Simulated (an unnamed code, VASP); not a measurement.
Ta in VASP and in the unnamed code

INCAR

```
SYSTEM = Ta
ALGO = Fast ; EDIFF = 1E-7
ENCUT = 520 ; GGA = PS
ISIF = 2 ; ISMEAR = 0
LASPH = .TRUE. ; LCHARG = .TRUE.
LELF = .TRUE. ; LREAL = .FALSE.
LVHAR = .TRUE. ; LWAVE = .FALSE.
NBANDS = 12 ; NELM = 80
PREC = Accurate ; SIGMA = 0.15
```

KPOINTS

```
k-points
0
G
  20 20 20
  0 0 0
```

Contents of POSCAR:

```
Ta
1.0
   -1.7338440000      1.7338440000      1.6512800000
    1.7338440000     -1.7338440000      1.6512800000
    1.5687160000      1.5687160000     -1.6512800000
Ta
1
Direct
    0.0000000000      0.0000000000      0.0000000000
```

Input for the unnamed code:

```yaml
crystal:
  lattice:
    - [-1.733844, 1.733844, 1.65128]
    - [1.733844, -1.733844, 1.65128]
    - [1.568716, 1.568716, -1.65128]
  atoms:
    - { symbol: Ta, position: [0.0, 0.0, 0.0] }
basis:
  ecutwfc: 420
kpoints:
  mp_grid: { grid: [20, 20, 20] }
hamiltonian:
  xc: pbesol
scf:
  occupations: { method: gaussian, width: 0.15 }
output:
  forces: true
  stress: true
  eigenvalues: true
```

Change from the starting cell: strain -0.1000 x Voigt [0, 0, 0, 0, 0, 1], atoms carried along.

Alike in both runs: task single point; functional PBEsol; k mesh 20 × 20 × 20; occupations gaussian, width 0.15 eV; no spin polarisation.

|  | VASP | unnamed code |
| --- | --- | --- |
| version | VASP 6.6.1 | unnamed code |
| potentials or method | VASP PAW PBE potentials, release 64 (Ta_pv) | scalar-relativistic, plane waves, PAW |
| plane-wave cutoff (eV) | 520 | 420 |
| valence electrons in the cell | 11 | 13 |

```tsv
	VASP	unnamed code	unnamed code less VASP
gap on the k mesh at the Fermi level (eV)	none	none	-
pressure (GPa)	-2.6	-2.7	-0.18
traceless stress, the component that is largest in VASP (GPa)	6.13	6.09	-0.042
```

VASP's potentials were made for PBE, not for PBEsol. A gap of «none» marks a metal or a gap that the smearing closes. VASP's potentials hold 11 valence electrons a cell and the unnamed code's 13, so a difference there can come from the potentials and not from the codes.

Neither program's run includes spin-orbit coupling.

Time and hardware:

|  | VASP | unnamed code |
| --- | --- | --- |
| wall time | not given | 24 s |
| run on | 1 core | 1 thread |
| processor | Intel Xeon 6975P-C (Granite Rapids) | Intel Xeon at 2.5 GHz (Skylake/Cascade Lake) |
| launch command | `mpirun -np 1 vasp_std > vasp.out` | `dft run input.yaml --threads 1 --pin off --max-ram 2560MiB --backend cpu --events-out ev --progress --plain --runs-dir out` |

Each run was timed once on a shared host, so it is rough. A time includes anything else that the run computed. The unnamed code was a development build.
